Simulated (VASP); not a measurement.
# Rh (P6_3/mmc) in VASP: settings compared, part 2 of 2

VASP 6.6.1. Earlier steps stand in the parts before.

### Step 4. Single point, HSE06

This run uses another cell than the first one, of 14.30 Å³/atom.

File POSCAR:

```
Rh
1.0
    2.7309790422      0.0000000000      0.0000000000
   -1.3654895211      2.3650972278      0.0000000000
    0.0000000000      0.0000000000      4.4284890000
Rh
2
Direct
    0.3333333333      0.6666666667      0.2500000000
    0.6666666667      0.3333333333      0.7500000000
```

File INCAR.step1:

```
PREC = Accurate
ENCUT = 520
EDIFF = 1E-5
ISMEAR = -1
SIGMA = 0.05
LREAL = F
LASPH = T
NELM = 100
ALGO = Normal
ISIF = 2
LWAVE = T
GGA = PE
NBANDS = 22
```

File INCAR.step2:

```
PREC = Accurate
ENCUT = 520
EDIFF = 1E-7
ISMEAR = -1
SIGMA = 0.05
LREAL = F
LASPH = T
NELM = 100
ALGO = Normal
ISIF = 2
LWAVE = F
LCHARG = T
GGA = PE
LHFCALC = T
HFSCREEN = 0.2079
PRECFOCK = Normal
LELF = T
LVHAR = T
ISTART = 1
NBANDS = 22
```

File KPOINTS:

```
Automatic mesh
0
Gamma
  6 6 4
```

Potentials or basis: VASP PAW PBE potentials, release 64 (Rh_pv).

Run with:

```bash
> cat potpaw_PBE.64/Rh_pv/POTCAR > POTCAR
> cp INCAR.step1 INCAR
> mpirun -np 1 vasp_std > vasp.out
> cp INCAR.step2 INCAR
> mpirun -np 1 vasp_std > vasp.out
```

OUTCAR:

```text
PREC = Accurate
   ENCUT = 520
   EDIFF = 1E-7
   ISMEAR = -1
   LREAL = F
   LASPH = T
   NELM = 100
   ISIF = 2
   GGA = PE
   LHFCALC = T
   HFSCREEN = 0.2079
   PRECFOCK = Normal
   ISTART = 1

 ion  position               nearest neighbor table
   1  0.333  0.667  0.250-   2 2.72   2 2.72   2 2.72   2 2.72   2 2.72   2 2.72
   2  0.667  0.333  0.750-   1 2.72   1 2.72   1 2.72   1 2.72   1 2.72   1 2.72

  LATTYP: Found a hexagonal cell.
 ALAT       =     2.7309790422
 C/A-ratio  =     1.6215756077

  Lattice vectors:

 A1 = (   2.7309790422,   0.0000000000,   0.0000000000)
 A2 = (  -1.3654895211,   2.3650972278,   0.0000000000)
 A3 = (   0.0000000000,   0.0000000000,   4.4284890000)

Analysis of symmetry for initial positions (statically):
=====================================================================
 Subroutine PRICEL returns:
 Original cell was already a primitive cell.

[... 167 lines left out ...]
  ---------------------------------------------------
  ext. energy  EPLUGINS =         0.00000000
  ---------------------------------------------------
  free energy    TOTEN  =       -16.69620652 eV

  energy without entropy =      -16.68048508  energy(sigma->0) =      -16.68834580

 E-fermi :  10.6370     XC(G=0): -11.1926

 val. band max:       10.6051940583   @ k =   0.1667   0.1667   0.0000
 cond. band min:      10.6547952830   @ k =   0.3333   0.3333   0.0000
 fundamental gap:      0.0496012247
 Fermi energy:        10.6370282867

 k-point     1 :       0.0000    0.0000    0.0000
  band No.  band energies     occupation
      1     -39.4054      2.00000
      2     -38.6799      2.00000
      3     -38.6799      2.00000
      4     -38.6256      2.00000
      5     -38.5574      2.00000
      6     -38.5574      2.00000
[... 514 lines left out ...]
     21      22.1280      0.00000
     22      22.1280      0.00000

------------------------ aborting loop because EDIFF is reached ----------------------------------------

  FORCE on cell =-STRESS in cart. coord.  units (eV):
  Direction    XX          YY          ZZ          XY          YZ          ZX
  --------------------------------------------------------------------------------------
  -------------------------------------------------------------------------------------
  Total       -2.0449494     -2.0449494     -3.3362363      0.0000000     -0.0000000      0.0000000
  in kB     -114.5434399   -114.5434399   -186.8720940      0.0000000     -0.0000000      0.0000000
  external PRESSURE =    -138.6529913 kB  Pullay stress =       0.0000000 kB

 VOLUME and BASIS-vectors are now :
 -----------------------------------------------------------------------------
  energy-cutoff  :      520.00
  volume of cell :       28.60
      direct lattice vectors                 reciprocal lattice vectors
     2.730979042  0.000000000  0.000000000     0.366169049  0.211407799  0.000000000
    -1.365489521  2.365097228  0.000000000     0.000000000  0.422815599  0.000000000
     0.000000000  0.000000000  4.428489000     0.000000000  0.000000000  0.225810655

 POSITION                                       TOTAL-FORCE (eV/Angst)
 -----------------------------------------------------------------------------------
     -0.00000      1.57673      1.10712         0.000000     -0.000000     -0.000000
      1.36549      0.78837      3.32137        -0.000000      0.000000      0.000000
 -----------------------------------------------------------------------------------
    total drift:                                0.000000      0.000000     -0.000000

  FREE ENERGIE OF THE ION-ELECTRON SYSTEM (eV)
  ---------------------------------------------------
  free  energy   TOTEN  =       -16.6962065176 eV

  energy  without entropy=      -16.6804850843  energy(sigma->0) =      -16.68834580
```

OSZICAR.step1:

```text
N       E                     dE             d eps       ncg     rms          rms(c)
DAV:   1     0.324371766651E+03    0.32437E+03   -0.19275E+04   924   0.158E+03
DAV:   2    -0.857096093921E+01   -0.33294E+03   -0.32166E+03   954   0.469E+02
DAV:   3    -0.153655666007E+02   -0.67946E+01   -0.67598E+01  1068   0.765E+01
DAV:   4    -0.154110147383E+02   -0.45448E-01   -0.45444E-01  1036   0.624E+00
DAV:   5    -0.154117442124E+02   -0.72947E-03   -0.72947E-03  1068   0.830E-01    0.131E+01
DAV:   6    -0.144536607030E+02    0.95808E+00   -0.23614E+00  1002   0.161E+01    0.448E+00
DAV:   7    -0.144277191038E+02    0.25942E-01   -0.34425E-02  1002   0.161E+00    0.217E+00
DAV:   8    -0.144219527068E+02    0.57664E-02   -0.56167E-03   992   0.840E-01    0.257E-01
DAV:   9    -0.144217318659E+02    0.22084E-03   -0.16932E-04  1080   0.150E-01    0.405E-02
DAV:  10    -0.144217471795E+02   -0.15314E-04   -0.79123E-06   630   0.306E-02    0.738E-03
DAV:  11    -0.144217462801E+02    0.89943E-06   -0.10152E-06   522   0.112E-02
   1 F= -.14421746E+02 E0= -.14409482E+02  d E =-.245286E-01
```

It took 2.3 h on 1 thread of Oxide Virtual Turin-like, shared host; peak memory 0.23 GiB.

Results:

* Free energy: -16.6962 eV
* Pressure: -13.9 GPa
* Band gap on the k mesh: zero (bands 15 and 16 overlap by 2.67 eV)

Caveat: the k points lie up to 0.44 Å⁻¹ apart, too coarse for converged energies and pressures of a metal; the PAW data sets were made with another functional, which shifts forces and pressure a little.

### Step 5. Single point, HSE06

This run uses another cell than the first one, of 15.16 Å³/atom.

File POSCAR:

```
Rh
1.0
    2.7845412492      0.0000000000      0.0000000000
   -1.3922706246      2.4114834597      0.0000000000
    0.0000000000      0.0000000000      4.5153441684
Rh
2
Direct
    0.3333333333      0.6666666667      0.2500000000
    0.6666666667      0.3333333333      0.7500000000
```

File INCAR.step1:

```
PREC = Accurate ; ENCUT = 520
EDIFF = 1E-5 ; ISMEAR = -1
SIGMA = 0.05 ; LREAL = False
LASPH = True ; NELM = 80
ALGO = Normal ; ISIF = 2
LWAVE = True ; LCHARG = False
GGA = PE ; NBANDS = 22
```

File INCAR.step2:

```
PREC = Accurate ; ENCUT = 520
EDIFF = 1E-6 ; ISMEAR = -1
SIGMA = 0.05 ; LREAL = False
LASPH = True ; NELM = 80
ALGO = Normal ; ISIF = 2
LWAVE = False ; LCHARG = False
GGA = PE ; LHFCALC = True
HFSCREEN = 0.2079 ; PRECFOCK = Normal
ISTART = 1 ; NBANDS = 22
```

File KPOINTS:

```
regular mesh
0
Gamma
  6 6 4
```

Potentials or basis: VASP PAW PBE potentials, release 64 (Rh_pv).

Run with:

```bash
> cat potpaw_PBE.64/Rh_pv/POTCAR > POTCAR
> cp INCAR.step1 INCAR
> mpirun -np 1 vasp_std > vasp.out
> cp INCAR.step2 INCAR
> mpirun -np 1 vasp_std > vasp.out
```

OUTCAR:

```text
PREC = Accurate
   ENCUT = 520
   EDIFF = 1E-6
   ISMEAR = -1
   LREAL = False
   LASPH = True
   NELM = 80
   ISIF = 2
   GGA = PE
   LHFCALC = True
   HFSCREEN = 0.2079
   PRECFOCK = Normal
   ISTART = 1

 ion  position               nearest neighbor table
   1  0.333  0.667  0.250-   2 2.77   2 2.77   2 2.77   2 2.77   2 2.77   2 2.77
   2  0.667  0.333  0.750-   1 2.77   1 2.77   1 2.77   1 2.77   1 2.77   1 2.77

  LATTYP: Found a hexagonal cell.
 ALAT       =     2.7845412492
 C/A-ratio  =     1.6215756077

  Lattice vectors:

 A1 = (   2.7845412492,   0.0000000000,   0.0000000000)
 A2 = (  -1.3922706246,   2.4114834597,   0.0000000000)
 A3 = (   0.0000000000,   0.0000000000,   4.5153441684)

Analysis of symmetry for initial positions (statically):
=====================================================================
 Subroutine PRICEL returns:
 Original cell was already a primitive cell.

 Routine SETGRP: Setting up the symmetry group for a
 hexagonal supercell.

 Subroutine GETGRP returns: Found 24 space group operations
 (whereof 12 operations were pure point group operations)
 out of a pool of 24 trial point group operations.

The static configuration has the point symmetry D_3d.
 The point group associated with its full space group is D_6h.

Analysis of symmetry for dynamics (positions and initial velocities):
=====================================================================
 Subroutine PRICEL returns:
 Original cell was already a primitive cell.

 Routine SETGRP: Setting up the symmetry group for a
 hexagonal supercell.

 Subroutine GETGRP returns: Found 24 space group operations
[... 117 lines left out ...]
   IALGO  =     38    algorithm
   IMIX   =      1    mixing-type and parameters
     AMIX     =   0.40;   BMIX     =  1.00
     AMIX_MAG =   1.60;   BMIX_MAG =  1.00
  volume/ion in A,a.u.               =      15.16       102.30
  Fermi-wavevector in a.u.,A,eV,Ry     =   1.631319  3.082747 36.207862  2.661203
  Thomas-Fermi vector in A             =   2.723475
   LORBIT       =      0    0 simple, 1 ext, 2 COOP (PROOUT), +10 PAW based schemes
   GGA     = PE    functional components
   LHFCALC =     T    Hartree Fock is set to
   PRECFOCK=normal    Normal, Fast or Accurate (Low or Medium for compatibility)
   ENCUT4O =  -1.0   cutoff for four orbital integrals eV
   NKREDX  =     1    reduce k-point grid by
   NKREDY  =     1    reduce k-point grid by
   NKREDZ  =     1    reduce k-point grid by
   AEXX    =    0.2500 exact exchange contribution
   HFSCREEN=    0.2079 screening length (either q_TF or 0.3 A-1)
   HFSCREENC=   0.2079 screening length for correlation (either q_TF or 0.3 A-1)
   ENCUTFOCK=  -1.0 apply spherical cutoff to Coloumb kernel
   IVDW    =     0    specifies the selected vdW correction
   LEPSILON=     F    determine dielectric tensor
   LRPA    =     F    only Hartree local field effects (RPA)
 non-spin polarized calculation
  energy-cutoff  :      520.00
  volume of cell :       30.32
 maximum number of plane-waves:       834
 NGX is ok and might be reduce to    24

 number of electron      30.0000001 magnetization

 Free energy of the ion-electron system (eV)
  ---------------------------------------------------
  ext. energy  EPLUGINS =         0.00000000
  ---------------------------------------------------
  free energy    TOTEN  =       -16.48796617 eV

  energy without entropy =      -16.46989171  energy(sigma->0) =      -16.47892894

 E-fermi :   9.6395     XC(G=0): -10.9079

 val. band max:        9.6157983834   @ k =   0.1667   0.1667   0.0000
 cond. band min:       9.6485703679   @ k =   0.3333   0.3333   0.0000
 fundamental gap:      0.0327719844
 Fermi energy:         9.6395370520

 k-point     1 :       0.0000    0.0000    0.0000
  band No.  band energies     occupation
      1     -40.1625      2.00000
      2     -39.5477      2.00000
      3     -39.5477      2.00000
      4     -39.5155      2.00000
      5     -39.4436      2.00000
      6     -39.4436      2.00000
[... 514 lines left out ...]
     21      20.5566      0.00000
     22      20.5566      0.00000

------------------------ aborting loop because EDIFF is reached ----------------------------------------

  FORCE on cell =-STRESS in cart. coord.  units (eV):
  Direction    XX          YY          ZZ          XY          YZ          ZX
  --------------------------------------------------------------------------------------
  -------------------------------------------------------------------------------------
  Total       -4.2434478     -4.2434478     -5.4811507      0.0000000     -0.0000000      0.0000000
  in kB     -224.2335764   -224.2335764   -289.6366577      0.0000000     -0.0000000      0.0000000
  external PRESSURE =    -246.0346035 kB  Pullay stress =       0.0000000 kB

 VOLUME and BASIS-vectors are now :
 -----------------------------------------------------------------------------
  energy-cutoff  :      520.00
  volume of cell :       30.32
      direct lattice vectors                 reciprocal lattice vectors
     2.784541249  0.000000000  0.000000000     0.359125583  0.207341252  0.000000000
    -1.392270625  2.411483460  0.000000000     0.000000000  0.414682504  0.000000000
     0.000000000  0.000000000  4.515344168     0.000000000  0.000000000  0.221467060

 POSITION                                       TOTAL-FORCE (eV/Angst)
 -----------------------------------------------------------------------------------
     -0.00000      1.60766      1.12884        -0.000000      0.000000     -0.000000
      1.39227      0.80383      3.38651         0.000000     -0.000000      0.000000
 -----------------------------------------------------------------------------------
    total drift:                                0.000000      0.000000     -0.000000

  FREE ENERGIE OF THE ION-ELECTRON SYSTEM (eV)
  ---------------------------------------------------
  free  energy   TOTEN  =       -16.4879661723 eV

  energy  without entropy=      -16.4698917137  energy(sigma->0) =      -16.47892894
```

OUTCAR.step1:

```text
PREC = Accurate
   ENCUT = 520
   EDIFF = 1E-5
   ISMEAR = -1
   LREAL = False
[... 744 lines left out ...]
     -0.00000      1.60766      1.12884         0.000000     -0.000000      0.000000
      1.39227      0.80383      3.38651        -0.000000      0.000000      0.000000
 -----------------------------------------------------------------------------------
    total drift:                               -0.000000      0.000000     -0.000000

  FREE ENERGIE OF THE ION-ELECTRON SYSTEM (eV)
  ---------------------------------------------------
  free  energy   TOTEN  =       -14.3203037732 eV

  energy  without entropy=      -14.2924853117  energy(sigma->0) =      -14.30639454
```

Wall time 2.7 h (1 thread of Oxide Virtual Turin-like, shared host); peak memory 0.23 GiB.

What came out:

| Quantity | Value |
| --- | --- |
| Free energy | -16.4880 eV |
| Pressure | -24.6 GPa |
| Band gap on the k mesh | zero (bands 15 and 16 overlap by 2.42 eV) |

Levels at points of the mesh, in eV from the Fermi level:
| k point | band 13 | band 14 | band 15 | band 16 | band 17 | band 18 |
| --- | --- | --- | --- | --- | --- | --- |
| (0.00, 0.00, 0.00) | -2.55 | -1.96 | -1.96 | 0.43 | 0.43 | 1.25 |
| (0.50, 0.00, 0.00) | -1.87 | 0.56 | 0.77 | 0.84 | 3.40 | 5.64 |
| (0.00, 0.00, 0.50) | -3.06 | -3.06 | -0.35 | -0.35 | -0.35 | -0.35 |
| (0.50, 0.00, 0.50) | -0.13 | -0.13 | 0.76 | 0.76 | 3.24 | 3.24 |

Caveat: the k points lie up to 0.43 Å⁻¹ apart, too coarse for converged energies and pressures of a metal; the PAW data sets were made with another functional, which shifts forces and pressure a little.

### Step 6. The runs side by side

| level | potentials or basis | cell | k mesh | cutoff (eV) | screening parameter | gap on the mesh (eV) | pressure (GPa) |
| --- | --- | --- | --- | --- | --- | --- | --- |
| PBE-based screened hybrid with 25 % exact exchange | VASP PAW PBE potentials, release 64 (Rh_sv_GW) | a = 2.722, b = 2.722, c = 4.231 Å, angles 90.0, 90.0, 120.0°, 2 atoms | 6 × 6 × 3 | 460 | 0.3 1/Å | none | -3.4 |
| PBE0 | VASP PAW PBE potentials, release 64 (Rh_pv) | a = 2.785, b = 2.785, c = 4.515 Å, angles 90.0, 90.0, 120.0°, 2 atoms | 6 × 6 × 4 | 520 | - | none | -25.1 |
| HSE06 | VASP PAW PBE potentials, release 64 (Rh_pv) | a = 2.731, b = 2.731, c = 4.428 Å, angles 90.0, 90.0, 120.0°, 2 atoms | 6 × 6 × 4 | 520 | 0.2079 1/Å | none | -13.9 |
| HSE06 | VASP PAW PBE potentials, release 64 (Rh_pv) | a = 2.785, b = 2.785, c = 4.515 Å, angles 90.0, 90.0, 120.0°, 2 atoms | 6 × 6 × 4 | 520 | 0.2079 1/Å | none | -24.6 |

Alike in all rows: task single point; no spin polarisation; smearing fermi-dirac 0.05 eV.

Caveats: all runs use coarse meshes; the PAW data sets were made with another functional, which shifts forces and pressure a little.

Absolute energies hang on the potentials; compare differences alone.

The gap in the log of VASP goes by the Fermi energy; the results here count the filled bands.